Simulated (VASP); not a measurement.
# GaBiO2 (Cmmm) in VASP: single point with PBE

Aim: the single point of GaBiO2 with PBE.

Everything below comes from runs of VASP 6.6.1. Logs are shortened: lines on timing, memory, paths and dates and some standing lists are left out, and cuts for length are marked.

**1. The cell of the first run**

Symmetry: Cmmm, No. 65, orthorhombic system. Conventional cell: a = 5.984 Å, b = 6.541 Å, c = 3.743 Å, α = 90.00°, β = 90.00°, γ = 90.00°. Ga (site symmetry mmm) has 2 O at 1.78 Å within 2.4 Å. Within 3.2 Å of Bi (site symmetry mmm) lie 4 O at 2.39 Å. O (site symmetry m2m) has 1 Ga at 1.78 Å and 2 Bi at 2.39 Å within 2.4 Å.

The cell was generated, and may not be a known phase.

**2. Single point, PBE**

Contents of INCAR:

```
SYSTEM = GaBiO2
ALGO = Normal ; EDIFF = 1E-6
ENCUT = 600 ; GGA = PE
GGA_COMPAT = .FALSE. ; ISIF = 2
ISMEAR = 0 ; LASPH = .TRUE.
LCHARG = .FALSE. ; LREAL = .FALSE.
LWAVE = .FALSE. ; NBANDS = 28
NELM = 120 ; PREC = Accurate
SIGMA = 0.15
```

Contents of KPOINTS:

```
k-points
0
G
  4 4 4
  0 0 0
```

Contents of POSCAR:

```
GaBiO2
1.0
    2.9918570413     -3.2704041885      0.0000000000
    2.9918570413      3.2704041885      0.0000000000
    0.0000000000      0.0000000000      3.7425546350
Ga Bi O
1 1 2
Direct
    0.0000000000      0.0000000000      0.0000000000
    0.5000000000      0.5000000000      0.5000000000
    0.7281729964      0.2718270036      0.0000000000
    0.2718270036      0.7281729964      0.0000000000
```

Potentials or basis: VASP PAW PBE potentials, release 64 (Ga_d, Bi_d, O).

The run is started by

```console
$ cat potpaw_PBE.64/Ga_d/POTCAR potpaw_PBE.64/Bi_d/POTCAR potpaw_PBE.64/O/POTCAR > POTCAR
$ mpirun -np 1 vasp_std > vasp.out
```

OUTCAR:

```text
SYSTEM = GaBiO2
   EDIFF = 1E-6
   ENCUT = 600
   GGA = PE
   ISIF = 2
   ISMEAR = 0
   LASPH = .TRUE.
   LREAL = .FALSE.
   NELM = 120
   PREC = Accurate

 ion  position               nearest neighbor table
   1  0.000  0.000  0.000-   3 1.78   4 1.78
   2  0.500  0.500  0.500-   3 2.39   4 2.39   3 2.39   4 2.39
   3  0.728  0.272  0.000-   1 1.78   2 2.39   2 2.39
   4  0.272  0.728  0.000-   1 1.78   2 2.39   2 2.39

  LATTYP: Found a base centered orthorhombic cell.
 ALAT       =     5.9837140826
 B/A-ratio  =     1.0931017570
 C/A-ratio  =     0.6254567955

  Lattice vectors:

 A1 = (   2.9918570413,  -3.2704041885,   0.0000000000)
 A2 = (   2.9918570413,   3.2704041885,   0.0000000000)
 A3 = (   0.0000000000,   0.0000000000,   3.7425546350)

Analysis of symmetry for initial positions (statically):
=====================================================================
 Subroutine PRICEL returns:
 Original cell was already a primitive cell.

 Routine SETGRP: Setting up the symmetry group for a
 base centered orthorhombic supercell.

 Subroutine GETGRP returns: Found  8 space group operations
 (whereof  8 operations were pure point group operations)
 out of a pool of  8 trial point group operations.

The static configuration has the point symmetry D_2h.

Analysis of symmetry for dynamics (positions and initial velocities):
=====================================================================
 Subroutine PRICEL returns:
 Original cell was already a primitive cell.

 Routine SETGRP: Setting up the symmetry group for a
 base centered orthorhombic supercell.

 Subroutine GETGRP returns: Found  8 space group operations
 (whereof  8 operations were pure point group operations)
 out of a pool of  8 trial point group operations.

The dynamic configuration has the point symmetry D_2h.

 Subroutine INISYM returns: Found  8 space group operations
 (whereof  8 operations are pure point group operations),
 and found     1 'primitive' translations

----------------------------------------------------------------------------------------

                                     Primitive cell

  volume of cell :      73.2387

  direct lattice vectors                    reciprocal lattice vectors
     2.991857041 -3.270404189  0.000000000     0.167120285 -0.152886301  0.000000000
     2.991857041  3.270404189  0.000000000     0.167120285  0.152886301  0.000000000
     0.000000000  0.000000000  3.742554635     0.000000000  0.000000000  0.267197168

  length of vectors
     4.432465692  4.432465692  3.742554635     0.226502562  0.226502562  0.267197168

  position of ions in fractional coordinates (direct lattice)
     0.000000000  0.000000000  0.000000000
     0.500000000  0.500000000  0.500000000
     0.728172996  0.271827004  0.000000000
     0.271827004  0.728172996  0.000000000

  ion indices of the primitive-cell ions
   primitive index   ion index
                 1           1
                 2           2
                 3           3
                 4           4

----------------------------------------------------------------------------------------

 KPOINTS: k-points

Automatic generation of k-mesh.
 Grid dimensions read from file:
 generate k-points for:    4    4    4

 Generating k-lattice:

  Cartesian coordinates                     Fractional coordinates (reciprocal lattice)
     0.041780071 -0.038221575  0.000000000     0.250000000  0.000000000  0.000000000
     0.041780071  0.038221575  0.000000000     0.000000000  0.250000000  0.000000000
     0.000000000  0.000000000  0.066799292     0.000000000  0.000000000  0.250000000

  Length of vectors
     0.056625641  0.056625641  0.066799292

  Shift w.r.t. Gamma in fractional coordinates (k-lattice)
     0.000000000  0.000000000  0.000000000

 Subroutine IBZKPT returns following result:
 ===========================================

 Found     21 irreducible k-points:

 Following reciprocal coordinates:
            Coordinates               Weight
  0.000000  0.000000  0.000000      1.000000
  0.250000  0.000000  0.000000      4.000000
  0.500000  0.000000  0.000000      2.000000
  0.250000  0.250000  0.000000      2.000000
  0.500000  0.250000  0.000000      4.000000
 -0.250000  0.250000  0.000000      2.000000
[... 13 lines left out ...]
 -0.250000  0.250000  0.500000      2.000000
  0.500000  0.500000  0.500000      1.000000
   k-points           NKPTS =     21   k-points in BZ     NKDIM =     21   number of bands    NBANDS=     28
   number of dos      NEDOS =    301   number of ions     NIONS =      4
   total plane-waves  NPLWV =  38880
   dimension x,y,z NGX =    36 NGY =   36 NGZ =   30
   dimension x,y,z NGXF=    72 NGYF=   72 NGZF=   60
   ions per type =               1   1   2
   NGX,Y,Z   is equivalent  to a cutoff of  13.50, 13.50, 13.33 a.u.
   NGXF,Y,Z  is equivalent  to a cutoff of  27.00, 27.00, 26.65 a.u.
 SYSTEM =  GaBiO2
   PREC   = accura    normal or accurate (medium, high low for compatibility)
   ISTART =      0    job   : 0-new  1-cont  2-samecut
   ICHARG =      2    charge: 1-file 2-atom 10-const
   ISPIN  =      1    spin polarized calculation?
   LNONCOLLINEAR =      F non collinear calculations
   LSORBIT =      F    spin-orbit coupling
   LASPH  =      T    aspherical Exc in radial PAW
   ENCUT  =  600.0 eV  44.10 Ry    6.64 a.u.   8.85  8.85  7.47*2*pi/ulx,y,z
   NELM   =    120;   NELMIN=  2; NELMDL= -5     # of ELM steps
   EDIFF  = 0.1E-05   stopping-criterion for ELM
   LREAL  =      F    real-space projection
   EDIFFG = 0.1E-04   stopping-criterion for IOM
   NSW    =      0    number of steps for IOM
   IBRION =     -1    ionic relax: 0-MD 1-quasi-New 2-CG
   NFREE  =      0    steps in history (QN), initial steepest desc. (CG)
   ISIF   =      2    stress and relaxation
   ISYM   =      2    0-nonsym 1-usesym 2-fastsym
   POTIM  = 0.5000    time-step for ionic-motion
   TEBEG  =    0.0;   TEEND  =   0.0 temperature during run
   PSTRESS=    0.0 pullay stress
   NELECT =      40.0000    total number of electrons
   NUPDOWN=      -1.0000    fix difference up-down
   EMIN   =  10.00;   EMAX   =-10.00  energy-range for DOS
   EFERMI =   0.00;   METHOD = LEGACY
   ISMEAR =     0;   SIGMA  =   0.15  broadening in eV -4-tet -1-fermi 0-gaus
   EFERMI_NEDOS =   21; number of points for ismear=-14 and -15
   IALGO  =     38    algorithm
   IMIX   =      4    mixing-type and parameters
     AMIX     =   0.40;   BMIX     =  1.00
     AMIX_MAG =   1.60;   BMIX_MAG =  1.00
  volume/ion in A,a.u.               =      18.31       123.56
  Fermi-wavevector in a.u.,A,eV,Ry     =   1.338180  2.528794 24.364320  1.790727
  Thomas-Fermi vector in A             =   2.466671
   LORBIT       =      0    0 simple, 1 ext, 2 COOP (PROOUT), +10 PAW based schemes
   GGA     = PE    functional components
   LHFCALC =     F    Hartree Fock is set to
   AEXX    =    0.0000 exact exchange contribution
   IVDW    =     0    specifies the selected vdW correction
   LEPSILON=     F    determine dielectric tensor
   LRPA    =     F    only Hartree local field effects (RPA)
 non-spin polarized calculation
 Gauss-broadening in eV      SIGMA  =   0.15
  energy-cutoff  :      600.00
  volume of cell :       73.24
 maximum number of plane-waves:      2468
   NGX = 17   NGY = 17   NGZ = 15

 number of electron      39.9999988 magnetization

 Free energy of the ion-electron system (eV)
  ---------------------------------------------------
  ext. energy  EPLUGINS =         0.00000000
  ---------------------------------------------------
  free energy    TOTEN  =       -19.58142881 eV

  energy without entropy =      -19.56958904  energy(sigma->0) =      -19.57550893

 E-fermi :   4.8899     XC(G=0):  -9.9675

 val. band max:        4.8379455319   @ k =  -0.2500   0.2500   0.2500
 cond. band min:       4.9295340359   @ k =  -0.2500   0.2500   0.0000
 fundamental gap:      0.0915885040
 Fermi energy:         4.8898895125

 k-point     1 :       0.0000    0.0000    0.0000
  band No.  band energies     occupation
      1     -18.1111      2.00000
      2     -18.0405      2.00000
      3     -17.9344      2.00000
      4     -17.9326      2.00000
      5     -17.8906      2.00000
      6     -14.6068      2.00000
[... 20 lines left out ...]
     27      12.5700      0.00000
     28      14.5446      0.00000

 k-point     2 :       0.2500    0.0000    0.0000
  band No.  band energies     occupation
      1     -18.1096      2.00000
      2     -18.0412      2.00000
      3     -17.9331      2.00000
      4     -17.9300      2.00000
      5     -17.8911      2.00000
      6     -14.4810      2.00000
[... 20 lines left out ...]
     27      13.2227      0.00000
     28      14.2861      0.00000

 k-point     3 :       0.5000    0.0000    0.0000
  band No.  band energies     occupation
      1     -18.1083      2.00000
      2     -18.0419      2.00000
      3     -17.9334      2.00000
      4     -17.9259      2.00000
      5     -17.8916      2.00000
      6     -14.2806      2.00000
[... 20 lines left out ...]
     27      13.9795      0.00000
     28      15.4408      0.00000

 k-point     4 :       0.2500    0.2500    0.0000
  band No.  band energies     occupation
      1     -18.1087      2.00000
      2     -18.0420      2.00000
      3     -17.9367      2.00000
      4     -17.9265      2.00000
      5     -17.8916      2.00000
      6     -14.4530      2.00000
[... 485 lines left out ...]
     27      14.8693      0.00000
     28      15.2992      0.00000

 k-point    20 :      -0.2500    0.2500    0.5000
  band No.  band energies     occupation
      1     -18.2054      2.00000
      2     -18.0359      2.00000
      3     -17.9230      2.00000
      4     -17.9159      2.00000
      5     -17.8508      2.00000
      6     -14.0205      2.00000
[... 20 lines left out ...]
     27      14.0476      0.00000
     28      15.6738      0.00000

 k-point    21 :       0.5000    0.5000    0.5000
  band No.  band energies     occupation
      1     -18.2049      2.00000
      2     -18.0350      2.00000
      3     -17.9177      2.00000
      4     -17.9155      2.00000
      5     -17.8520      2.00000
      6     -14.2315      2.00000
[... 20 lines left out ...]
     27      15.9601      0.00000
     28      17.6278      0.00000

------------------------ aborting loop because EDIFF is reached ----------------------------------------

  FORCE on cell =-STRESS in cart. coord.  units (eV):
  Direction    XX          YY          ZZ          XY          YZ          ZX
  --------------------------------------------------------------------------------------
  -------------------------------------------------------------------------------------
  Total        0.2551415      0.1727368     -0.2118274      0.0000000      0.0000000      0.0000000
  in kB        5.5815042      3.7788095     -4.6339604      0.0000000      0.0000000      0.0000000
  external PRESSURE =       1.5754511 kB  Pullay stress =       0.0000000 kB

 VOLUME and BASIS-vectors are now :
 -----------------------------------------------------------------------------
  energy-cutoff  :      600.00
  volume of cell :       73.24
      direct lattice vectors                 reciprocal lattice vectors
     2.991857041 -3.270404189  0.000000000     0.167120285 -0.152886301  0.000000000
     2.991857041  3.270404189  0.000000000     0.167120285  0.152886301  0.000000000
     0.000000000  0.000000000  3.742554635     0.000000000  0.000000000  0.267197168

 POSITION                                       TOTAL-FORCE (eV/Angst)
 -----------------------------------------------------------------------------------
      0.00000      0.00000      0.00000         0.000000      0.000000      0.000000
      2.99186      0.00000      1.87128        -0.000000     -0.000000      0.000000
      2.99186     -1.49244      0.00000         0.000000      0.054459      0.000000
      2.99186      1.49244      0.00000         0.000000     -0.054459      0.000000
 -----------------------------------------------------------------------------------
    total drift:                               -0.000000      0.000000      0.000000

  FREE ENERGIE OF THE ION-ELECTRON SYSTEM (eV)
  ---------------------------------------------------
  free  energy   TOTEN  =       -19.5814288115 eV

  energy  without entropy=      -19.5695890445  energy(sigma->0) =      -19.57550893
```

Run time: 30 s. Hardware: 1 thread of Intel Xeon 8481C, shared host; peak memory 0.22 GiB.

Results:

| Item | Value |
| --- | --- |
| Free energy | -19.5814 eV |
| Pressure | 0.2 GPa |
| Largest force | 0.054 eV/Å |
| Band gap on the k mesh | zero (bands 20 and 21 overlap by 0.44 eV) |

Forces in eV/Å, atoms in the order of the input:
```
Ga   0.000  0.000  0.000
Bi   0.000  0.000  0.000
O    0.000  0.054  0.000
O    0.000 -0.054  0.000
```

Levels at points of the mesh, in eV from the Fermi level:
```csv
k point,band 18,band 19,band 20,band 21,band 22,band 23
"(0.00, 0.00, 0.00)",-2.90,-2.51,-1.12,1.19,2.71,5.20
"(0.50, 0.00, 0.00)",-3.46,-3.18,-0.77,2.21,3.29,3.68
"(0.50, 0.50, 0.00)",-3.18,-1.80,0.32,0.53,0.82,3.13
"(0.00, 0.00, 0.50)",-2.20,-2.14,-1.16,0.68,1.29,2.32
"(0.50, 0.00, 0.50)",-2.91,-1.74,-0.94,2.13,2.27,3.47
"(0.50, 0.50, 0.50)",-3.12,-1.80,-0.98,1.74,2.22,3.64
```

Caveat: the k points lie up to 0.42 Å⁻¹ apart; spin-orbit coupling is left out, which moves the levels of the heavy elements.

The gap in the log of VASP goes by the Fermi energy; the results here count the filled bands.